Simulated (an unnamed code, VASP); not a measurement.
# SnTe: VASP beside the unnamed code

Contents of INCAR:

```
PREC = Accurate ; ENCUT = 520
EDIFF = 1E-6 ; ISMEAR = 0
SIGMA = 0.15 ; LREAL = False
LASPH = True ; NELM = 100
ALGO = Normal ; ISIF = 2
LWAVE = False ; LCHARG = False
GGA = CA ; NBANDS = 17
```

File KPOINTS:

```
Automatic mesh
0
Gamma
  12 12 12
```

File POSCAR:

```
SnTe
1.0
    3.4654212500      0.0000000000      0.0000000000
    0.0000000000      3.9047000000      0.0000000000
    0.0000000000      0.0000000000      3.9047000000
Sn Te
1 1
Direct
    0.0000000000      0.0000000000      0.0000000000
    0.5000000000      0.5000000000      0.5000000000
```

Input for the unnamed code:

```yaml
crystal:
  lattice:
    - [3.46542125, 0.0, 0.0]
    - [0.0, 3.9047, 0.0]
    - [0.0, 0.0, 3.9047]
  atoms:
    - { symbol: Sn, position: [0.0, 0.0, 0.0] }
    - { symbol: Te, position: [0.5, 0.5, 0.5] }
basis:
  ecutwfc: 420
kpoints:
  mp_grid: { grid: [12, 12, 12] }
hamiltonian:
  xc: lda
scf:
  occupations: { method: gaussian, width: 0.15 }
output:
  forces: true
  stress: true
  eigenvalues: true
```

Change from the starting cell: strain -0.1125 x Voigt [1, 0, 0, 0, 0, 0], atoms carried along.

Alike in both runs: task single point; functional LDA; k mesh 12 × 12 × 12; occupations gaussian, width 0.15 eV; no spin polarisation.

|  | VASP | unnamed code |
| --- | --- | --- |
| version | VASP 6.6.1 | unnamed code |
| potentials or method | VASP PAW LDA potentials, release 64 (Sn_d, Te) | scalar-relativistic, plane waves, PAW |
| plane-wave cutoff (eV) | 520 | 420 |
| valence electrons in the cell | 20 | 30 |

```tsv
	VASP	unnamed code	unnamed code less VASP
gap on the k mesh at the Fermi level (eV)	none	none	-
pressure (GPa)	1.7	1.6	-0.01
traceless stress, the component that is largest in VASP (GPa)	1.83	1.80	-0.037
```

LDA's correlation is that of Perdew and Zunger in VASP and of Perdew and Wang (1992) in the unnamed code. A gap of «none» marks a metal or a gap that the smearing closes. VASP's potentials hold 20 valence electrons a cell and the unnamed code's 30, so a difference there can come from the potentials and not from the codes.

Spin-orbit coupling is off throughout.
